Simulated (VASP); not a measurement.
# AlSi16Ni16 (a cell with a defect) in VASP: single point with PBE

Aim: the single point of AlSi16Ni16 (a cell with a defect) with PBE.

All numbers are computed with VASP 6.6.1; they aren't measurements. Logs are shortened: lines on timing, memory, paths and dates and some standing lists are left out, and cuts for length are marked.

## 1. The cell of the first run

The cell holds a defect, 33 atoms: a = 8.324 Å, b = 8.324 Å, c = 8.324 Å, α = 103.76°, β = 131.83°, γ = 95.47°.

## 2. Single point, PBE

INCAR

```
SYSTEM = AlSi16Ni16
ALGO = Normal
EDIFF = 1E-6
ENCUT = 520
GGA = PE
GGA_COMPAT = .FALSE.
ISIF = 2
ISMEAR = 1
LASPH = .TRUE.
LCHARG = .FALSE.
LREAL = Auto
LWAVE = .FALSE.
NBANDS = 136
NELM = 120
PREC = Accurate
SIGMA = 0.1
```

KPOINTS

```
k-points
0
G
  3 2 3
  0 0 0
```

POSCAR

```
AlSi16Ni16
1.0
   -5.1384089300      3.3970617500      5.5985038700
    5.1384089300     -3.3970617500      5.5985038700
    5.1384089300      3.3970617500     -5.5985038700
Si Ni Al
16 16 1
Direct
    0.1661901539      0.2056833973      0.7920951059
    0.1474048433      0.7135387162      0.2342346956
    0.6631831500      0.2059614845      0.2887506443
    0.7289154386      0.7143885294      0.8152831465
    0.3333282689      0.2987774397      0.2155076220
    0.3161520833      0.8127682280      0.7467623188
    0.8274310371      0.2895912530      0.7126417534
    0.8344009842      0.7942381774      0.2091779654
    0.3392847802      0.1143606187      0.5484176831
    0.3368563049      0.6200584188      0.0321869535
    0.8151937310      0.1138329977      0.0242742952
    0.8367780879      0.6193896944      0.5319739047
    0.1383251215      0.3337818404      0.4449738200
    0.1702695270      0.8846568922      0.9645879981
    0.6642213760      0.3805626844      0.9649709514
    0.6693248153      0.8899981311      0.4711859831
    0.4661464785      0.1019990508      0.8851380761
    0.4802088727      0.6035840613      0.3723494676
    0.9562979528      0.0880572313      0.3816161585
    0.9750253885      0.5875714044      0.8620355196
    0.0219930478      0.3976422594      0.1163198073
    0.0203005133      0.9051118463      0.6134215062
    0.5304526893      0.3975792723      0.6240789699
    0.5418555281      0.9057691725      0.1352451487
    0.0273770676      0.4036478088      0.6258281712
    0.0435510858      0.9389316697      0.1458722772
    0.5301137799      0.4104882342      0.1292386382
    0.5250326559      0.9021352813      0.6257463246
    0.4650938692      0.0906475530      0.3701436224
    0.4754100052      0.5902209164      0.8749460485
    0.9709536960      0.0903446848      0.8762080381
    0.9643327706      0.5903840588      0.3637679340
    0.3301537913      0.6005912326      0.5198791831
```

Potentials or basis: VASP PAW PBE potentials, release 64 (Si, Ni, Al).

Launch:

```bash
$ cat potpaw_PBE.64/Si/POTCAR potpaw_PBE.64/Ni/POTCAR potpaw_PBE.64/Al/POTCAR > POTCAR
$ mpirun -np 1 vasp_std > vasp.out
```

OUTCAR:

```text
SYSTEM = AlSi16Ni16
   EDIFF = 1E-6
   ENCUT = 520
   GGA = PE
   ISIF = 2
   ISMEAR = 1
   LASPH = .TRUE.
   LREAL = Auto
   NELM = 120
   PREC = Accurate

 ion  position               nearest neighbor table
   1  0.166  0.206  0.792-  22 2.28  25 2.30  27 2.32  31 2.36  17 2.39  19 2.41   5 2.63   7 2.64
                            10 3.15
   2  0.147  0.714  0.234-  26 2.22  20 2.24  33 2.32  21 2.42  28 2.43  18 2.56  32 2.64   8 2.64
                             4 2.85  10 3.01  14 3.02   9 3.13
   3  0.663  0.206  0.289-  24 2.28  25 2.30  27 2.32  29 2.37  17 2.39  19 2.41   5 2.63   7 2.65
                            12 3.14
   4  0.729  0.714  0.815-  26 2.22  20 2.24  33 2.32  23 2.43  28 2.43  18 2.56   8 2.64  30 2.64
                             2 2.85  12 3.01  14 3.02  11 3.12
   5  0.333  0.299  0.216-  18 2.31  31 2.32  29 2.32  27 2.38  23 2.43  21 2.44   3 2.63   1 2.63
                            33 3.13
   6  0.316  0.813  0.747-  17 2.21  22 2.24  24 2.24  33 2.33  30 2.42  32 2.42  28 2.65  14 2.77
                            10 3.09  12 3.10
   7  0.827  0.290  0.713-  20 2.26  29 2.30  31 2.31  21 2.40  23 2.40  25 2.41   1 2.64   3 2.65
                            16 3.05
   8  0.834  0.794  0.209-  19 2.23  32 2.29  30 2.29  24 2.42  22 2.42  26 2.43   2 2.64   4 2.64
                            15 3.15
   9  0.339  0.114  0.548-  17 2.28  29 2.30  26 2.32  28 2.38  23 2.39  19 2.44  13 2.51  15 2.63
                             2 3.13
  10  0.337  0.620  0.032-  30 2.24  20 2.26  18 2.27  24 2.37  27 2.40  25 2.43  14 2.69  16 2.74
                             2 3.01   6 3.09   1 3.15
  11  0.815  0.114  0.024-  17 2.28  31 2.30  26 2.33  28 2.38  21 2.40  19 2.44  13 2.51  15 2.64
                             4 3.12
  12  0.837  0.619  0.532-  32 2.24  20 2.26  18 2.27  22 2.37  27 2.40  25 2.43  14 2.70  16 2.73
                             4 3.01   6 3.10   3 3.14
  13  0.138  0.334  0.445-  19 2.14  25 2.24  33 2.28  21 2.44  23 2.44   9 2.51  11 2.51  30 2.66
[... 27 lines left out ...]
  27  0.530  0.410  0.129-  15 2.26   1 2.32   3 2.32   5 2.38  12 2.40  10 2.40  18 2.56  17 2.61
                            30 2.70  32 2.70
  28  0.525  0.902  0.626-  16 2.26   9 2.38  11 2.38   4 2.43   2 2.43  33 2.44   6 2.65  18 2.65
                            17 2.74  29 2.75  31 2.76
  29  0.465  0.091  0.370-   7 2.30   9 2.30   5 2.32   3 2.37  16 2.39  14 2.40  26 2.59  23 2.63
                            24 2.65  28 2.75
  30  0.475  0.590  0.875-  10 2.24   8 2.29  33 2.36  15 2.38   6 2.42  23 2.64   4 2.64  13 2.66
                            27 2.70  24 2.70  25 2.77
  31  0.971  0.090  0.876-  11 2.30   7 2.31   5 2.32   1 2.36  16 2.39  14 2.40  26 2.58  21 2.64
                            22 2.65  28 2.76
  32  0.964  0.590  0.364-  12 2.24   8 2.29  33 2.36  15 2.38   6 2.42  21 2.63   2 2.64  13 2.66
                            27 2.70  22 2.70  25 2.77
  33  0.330  0.601  0.520-  18 2.26  13 2.28   2 2.32   4 2.32   6 2.33  30 2.36  32 2.36  23 2.39
                            21 2.39  28 2.44   5 3.13

  LATTYP: Found a body centered orthorhombic cell.
 ALAT       =     6.7941235000
 B/A-ratio  =     1.5126039231
 C/A-ratio  =     1.6480430095

  Lattice vectors:

 A1 = (   5.1384089300,   3.3970617500,   5.5985038700)
 A2 = (  -5.1384089300,  -3.3970617500,   5.5985038700)
 A3 = (   5.1384089300,  -3.3970617500,  -5.5985038700)

Analysis of symmetry for initial positions (statically):
=====================================================================
 Subroutine PRICEL returns:
 Original cell was already a primitive cell.

 Routine SETGRP: Setting up the symmetry group for a
 body centered orthorhombic supercell.

 Subroutine GETGRP returns: Found  1 space group operations
 (whereof  1 operations were pure point group operations)
 out of a pool of  8 trial point group operations.

The static configuration has the point symmetry C_1 .

Analysis of symmetry for dynamics (positions and initial velocities):
=====================================================================
 Subroutine PRICEL returns:
 Original cell was already a primitive cell.

 Routine SETGRP: Setting up the symmetry group for a
 body centered orthorhombic supercell.

 Subroutine GETGRP returns: Found  1 space group operations
 (whereof  1 operations were pure point group operations)
 out of a pool of  8 trial point group operations.

The dynamic configuration has the point symmetry C_1 .

 Subroutine INISYM returns: Found  1 space group operations
 (whereof  1 operations are pure point group operations),
 and found     1 'primitive' translations

----------------------------------------------------------------------------------------

[... 111 lines left out ...]
|           W    W  A    A  R    R  N    N  II  N    N   GGGG   !!!           |
|                                                                             |
|     Your reciprocal lattice and k-lattice belong to different lattice       |
|     classes:                                                                |
|                                                                             |
|        The reciprocal lattice is face-centered orthorhombic,                |
|        whereas your k-lattice is triclinic.                                 |
|                                                                             |
|     Results are often still useful ...                                      |
|                                                                             |
 -----------------------------------------------------------------------------

 WARNING: IBZKPT: internal override: KBLOWUP is changed to .FALSE.
      ... skipping the blow-up phase ...

 Subroutine IBZKPT returns following result:
 ===========================================

 Found     10 irreducible k-points:

 Following reciprocal coordinates:
            Coordinates               Weight
  0.000000  0.000000  0.000000      1.000000
  0.333333  0.000000 -0.000000      2.000000
  0.000000  0.500000  0.000000      1.000000
  0.333333  0.500000  0.000000      2.000000
  0.000000  0.000000  0.333333      2.000000
  0.333333  0.000000  0.333333      2.000000
 -0.333333  0.000000  0.333333      2.000000
  0.000000  0.500000  0.333333      2.000000
  0.333333  0.500000  0.333333      2.000000
 -0.333333  0.500000  0.333333      2.000000
   k-points           NKPTS =     10   k-points in BZ     NKDIM =     10   number of bands    NBANDS=    136
   number of dos      NEDOS =    301   number of ions     NIONS =     33
   total plane-waves  NPLWV = 262144
   dimension x,y,z NGX =    64 NGY =   64 NGZ =   64
   dimension x,y,z NGXF=   128 NGYF=  128 NGZF=  128
   ions per type =              16  16   1
   NGX,Y,Z   is equivalent  to a cutoff of  12.78, 12.78, 12.78 a.u.
   NGXF,Y,Z  is equivalent  to a cutoff of  25.56, 25.56, 25.56 a.u.
 SYSTEM =  AlSi16Ni16
   PREC   = accura    normal or accurate (medium, high low for compatibility)
   ISTART =      0    job   : 0-new  1-cont  2-samecut
   ICHARG =      2    charge: 1-file 2-atom 10-const
   ISPIN  =      1    spin polarized calculation?
   LNONCOLLINEAR =      F non collinear calculations
   LSORBIT =      F    spin-orbit coupling
   LASPH  =      T    aspherical Exc in radial PAW
   ENCUT  =  520.0 eV  38.22 Ry    6.18 a.u.  15.48 15.48 15.48*2*pi/ulx,y,z
   NELM   =    120;   NELMIN=  2; NELMDL= -5     # of ELM steps
   EDIFF  = 0.1E-05   stopping-criterion for ELM
   LREAL  =      T    real-space projection
   EDIFFG = 0.1E-04   stopping-criterion for IOM
   NSW    =      0    number of steps for IOM
   IBRION =     -1    ionic relax: 0-MD 1-quasi-New 2-CG
   NFREE  =      0    steps in history (QN), initial steepest desc. (CG)
   ISIF   =      2    stress and relaxation
   ISYM   =      2    0-nonsym 1-usesym 2-fastsym
   POTIM  = 0.5000    time-step for ionic-motion
   TEBEG  =    0.0;   TEEND  =   0.0 temperature during run
   PSTRESS=    0.0 pullay stress
   NELECT =     227.0000    total number of electrons
   NUPDOWN=      -1.0000    fix difference up-down
   EMIN   =  10.00;   EMAX   =-10.00  energy-range for DOS
   EFERMI =   0.00;   METHOD = LEGACY
   ISMEAR =     1;   SIGMA  =   0.10  broadening in eV -4-tet -1-fermi 0-gaus
   EFERMI_NEDOS =   21; number of points for ismear=-14 and -15
   IALGO  =     38    algorithm
   IMIX   =      4    mixing-type and parameters
     AMIX     =   0.40;   BMIX     =  1.00
     AMIX_MAG =   1.60;   BMIX_MAG =  1.00
  volume/ion in A,a.u.               =      11.85        79.94
  Fermi-wavevector in a.u.,A,eV,Ry     =   1.365826  2.581037 25.381411  1.865481
  Thomas-Fermi vector in A             =   2.492020
   LORBIT       =      0    0 simple, 1 ext, 2 COOP (PROOUT), +10 PAW based schemes
   GGA     = PE    functional components
   LHFCALC =     F    Hartree Fock is set to
   AEXX    =    0.0000 exact exchange contribution
   IVDW    =     0    specifies the selected vdW correction
   LEPSILON=     F    determine dielectric tensor
   LRPA    =     F    only Hartree local field effects (RPA)
 non-spin polarized calculation
 Methfessel and Paxton  Order N= 1 SIGMA  =   0.10
  energy-cutoff  :      520.00
  volume of cell :      390.90
 maximum number of plane-waves:     10544
 NGX is ok and might be reduce to    64
   NGX = 31   NGY = 31   NGZ = 31

 number of electron     227.0000006 magnetization

 Free energy of the ion-electron system (eV)
  ---------------------------------------------------
  ext. energy  EPLUGINS =         0.00000000
  ---------------------------------------------------
  free energy    TOTEN  =      -190.56516852 eV

  energy without entropy =     -190.56109509  energy(sigma->0) =     -190.56381071

 E-fermi :  10.9121     XC(G=0): -12.2905

 val. band max:       10.9022828259   @ k =   0.3333   0.0000   0.3333
 cond. band min:      10.9122959944   @ k =  -0.3333   0.5000   0.3333
 fundamental gap:      0.0100131684
 Fermi energy:        10.9121474792

 k-point     1 :       0.0000    0.0000    0.0000
  band No.  band energies     occupation
      1      -2.4600      2.00000
      2      -0.6380      2.00000
      3      -0.4590      2.00000
      4       0.4773      2.00000
      5       0.7436      2.00000
      6       1.0775      2.00000
[... 1269 lines left out ...]
    124      12.9265      0.00000
    125      13.0786      0.00000
 [bands above 125 left out]

------------------------ aborting loop because EDIFF is reached ----------------------------------------

  FORCE on cell =-STRESS in cart. coord.  units (eV):
  Direction    XX          YY          ZZ          XY          YZ          ZX
  --------------------------------------------------------------------------------------
  -------------------------------------------------------------------------------------
  Total       20.8183501     23.0658940     22.3630717      0.1555169      0.1321514     -0.3902623
  in kB       85.3282445     94.5402607     91.6596005      0.6374177      0.5416496     -1.5995695
  external PRESSURE =      90.5093686 kB  Pullay stress =       0.0000000 kB

 VOLUME and BASIS-vectors are now :
 -----------------------------------------------------------------------------
  energy-cutoff  :      520.00
  volume of cell :      390.90
      direct lattice vectors                 reciprocal lattice vectors
    -5.138408930  3.397061750  5.598503870     0.000000000  0.147186020  0.089309575
     5.138408930 -3.397061750  5.598503870     0.097306385  0.000000000  0.089309575
     5.138408930  3.397061750 -5.598503870     0.097306385  0.147186020  0.000000000

 POSITION                                       TOTAL-FORCE (eV/Angst)
 -----------------------------------------------------------------------------------
      4.27304      2.55664     -2.35261        -0.001324      0.001851      0.002231
      4.11262     -1.12748      3.50863        -0.003730      0.007241     -0.011650
     -0.86567      2.53411      3.24934        -0.001541     -0.002691      0.002469
      4.11461      2.81892      3.51598        -0.001174     -0.005318     -0.012327
      0.92983      0.84946      2.33233         0.000211     -0.000014      0.009589
      6.38899      0.84976      2.13951         0.009535      0.001036      0.000884
[... 25 lines left out ...]
     -0.05231      2.50607      6.66753        -0.005051     -0.000427      0.003614
      4.06097      0.84737      2.30023        -0.004448      0.003415     -0.003320
 -----------------------------------------------------------------------------------
    total drift:                                0.001541      0.000641     -0.003934

  FREE ENERGIE OF THE ION-ELECTRON SYSTEM (eV)
  ---------------------------------------------------
  free  energy   TOTEN  =      -190.5651685221 eV

  energy  without entropy=     -190.5610950868  energy(sigma->0) =     -190.56381071
```

Run time: 68 min. Hardware: 1 thread of Intel Xeon 8259CL, shared host; peak memory 0.75 GiB.

What came out:

- Free energy: -190.5652 eV
- Pressure: 9.1 GPa
- Largest force: 0.023 eV/Å
- Band gap on the k mesh: zero (an odd number of electrons rules out a gap without spin polarisation)

Forces in eV/Å, atoms in the order of the input:
```
Si  -0.001  0.002  0.002
Si  -0.004  0.007 -0.012
Si  -0.002 -0.003  0.002
Si  -0.001 -0.005 -0.012
Si   0.000  0.000  0.010
Si   0.010  0.001  0.001
Si   0.002  0.003  0.006
Si  -0.002  0.001  0.001
Si   0.012 -0.004 -0.002
Si   0.007 -0.003 -0.012
Si   0.003  0.001 -0.004
Si   0.007  0.002 -0.011
Si  -0.007  0.005  0.005
Si  -0.016 -0.001  0.008
Si   0.004  0.001 -0.002
Si  -0.007 -0.001  0.006
Ni   0.018 -0.001  0.012
Ni   0.011 -0.003  0.013
Ni  -0.002 -0.001 -0.022
Ni   0.000  0.002  0.012
Ni  -0.018 -0.008  0.001
Ni  -0.005 -0.013 -0.006
Ni  -0.018  0.008  0.002
Ni  -0.003  0.015 -0.005
Ni   0.019  0.000  0.003
Ni   0.012  0.002  0.016
Ni   0.015  0.002 -0.002
Ni   0.004 -0.008  0.000
Ni  -0.013 -0.002 -0.005
Ni  -0.005 -0.002  0.002
Ni  -0.012  0.002 -0.006
Ni  -0.005  0.000  0.004
Al  -0.004  0.003 -0.003
```

Stress tensor (GPa, compression positive):
```
 8.53  0.06 -0.16
 0.06  9.45  0.05
-0.16  0.05  9.17
```

Levels at points of the mesh, in eV from the Fermi level:
```
           k point  band 110  band 111  band 112  band 113  band 114  band 115  band 116  band 117
(0.00, 0.00, 0.00)     -0.99     -0.28     -0.17     -0.02      0.14      0.20      0.32      0.39
(0.00, 0.50, 0.00)     -0.60     -0.27     -0.24     -0.15     -0.08      0.03      0.26      0.55
```

Caveat: the k points lie up to 0.41 Å⁻¹ apart, too coarse for converged energies and pressures of a metal; an odd number of electrons without spin polarisation forces a metal; a magnetic or distorted state may lie lower.
